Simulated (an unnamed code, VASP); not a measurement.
**Ir: VASP beside the unnamed code**

```
Ir
1.0
     0.00000    1.86211    1.86211
     1.86211    0.00000    1.86211
     1.86211    1.86211    0.00000
Ir
1
Cartesian
  0.0000 0.0000 0.0000
```

Change from the starting cell: strain -0.030 along x and y, -0.030 along z, atoms carried along.

Alike in both runs: task single point; functional PBEsol; k mesh 22 × 22 × 22; occupations gaussian, width 0.15 eV; no spin polarisation.

|  | VASP | unnamed code |
| --- | --- | --- |
| version | VASP 6.6.1 | unnamed code |
| potentials or method | VASP PAW PBE potentials, release 64 (Ir) | scalar-relativistic, plane waves, PAW |
| plane-wave cutoff (eV) | 520 | 420 |
| valence electrons in the cell | 9 | 17 |

VASP gave:

| Property | Result |
| --- | --- |
| gap on the k mesh at the Fermi level (eV) | none |
| pressure (GPa) | 42.3 |

Task: What did the unnamed code give for the same quantities?

Result: gap on the k mesh at the Fermi level (eV): none; pressure (GPa): 40.4.

VASP's potentials were made for PBE, not for PBEsol. A gap of «none» marks a metal or a gap that the smearing closes. Both programs put the cell under a high pressure, so it lies far from rest at this level. With one functional, cell and mesh, what is left measures potentials, basis and numerics. VASP's potentials hold 9 valence electrons a cell and the unnamed code's 17, so a difference there can come from the potentials and not from the codes.

Spin-orbit coupling is off throughout.

Run times:

|  | VASP | unnamed code |
| --- | --- | --- |
| wall time | not given | 3 s |
| run on | 1 core | 1 thread |
| processor | Intel Xeon 6975P-C (Granite Rapids) | Intel Xeon Platinum 8259CL (Skylake/Cascade Lake) |
| launch command | `mpirun -np 1 vasp_std > vasp.out` | `dft run input.yaml --threads 1 --pin off --max-ram 2560MiB --backend cpu --events-out ev --progress --plain --runs-dir out` |

Each run was timed once on a shared host, so it is rough. A run may also have computed things that aren't shown. The unnamed code was a development build. These times show the scale of the cost.
